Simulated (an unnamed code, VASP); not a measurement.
## BaMgAsF in VASP and in the unnamed code

```xyz
8
Lattice="4.3671 0.0000 0.0000 0.0000 4.3671 0.0000 0.0000 0.0000 9.5247" Properties=species:S:1:pos:R:3 pbc="T T T"
Ba    2.1835    0.0000    1.4925
Ba    0.0000    2.1835    8.0322
As    2.1835    0.0000    6.3149
As    0.0000    2.1835    3.2099
Mg    2.1835    2.1835    4.7624
Mg    0.0000    0.0000    4.7624
F     2.1835    2.1835    0.0000
F     0.0000    0.0000    0.0000
```

Alike in both runs: functional PBE; dispersion D3(BJ); k mesh 6 × 6 × 4; occupations gaussian, width 0.02 eV; no spin polarisation.

The unnamed code relaxed the structure, and its values are those at the end. VASP's run is a single point on that final structure, the one shown.

|  | VASP | unnamed code |
| --- | --- | --- |
| version | VASP 6.6.1 | unnamed code |
| potentials or method | VASP PAW PBE potentials, release 64 (Ba_sv, As_d, Mg_sv, F) | scalar-relativistic, plane waves, PAW |
| plane-wave cutoff (eV) | 840 | 420 |
| valence electrons in the cell | 84 | 84 |

|  | VASP | unnamed code | unnamed code less VASP |
| --- | --- | --- | --- |
| gap on the k mesh at the Fermi level (eV) | 1.56 | 1.58 | +0.018 |
| least direct gap on the mesh (eV) | 1.56 | 1.58 | +0.018 |
| pressure (GPa) | 0.6 | 0.0 | -0.61 |
| rms of the force components (eV/Å) | 0.037 | 0.000 | -0.0365 |

Neither program's run includes spin-orbit coupling.

How long it took:

- unnamed code: 53 s of wall time on 4 threads of an Arm Neoverse V1, started by `dft run input.yaml --threads 4 --pin off --max-ram 10240MiB --backend cpu --events-out ev --progress --plain --runs-dir out`.

Each run was timed once on a shared host, so it is rough. The unnamed code's time covers its whole relaxation, of 9 steps. The unnamed code was a development build. These times show the scale of the cost.
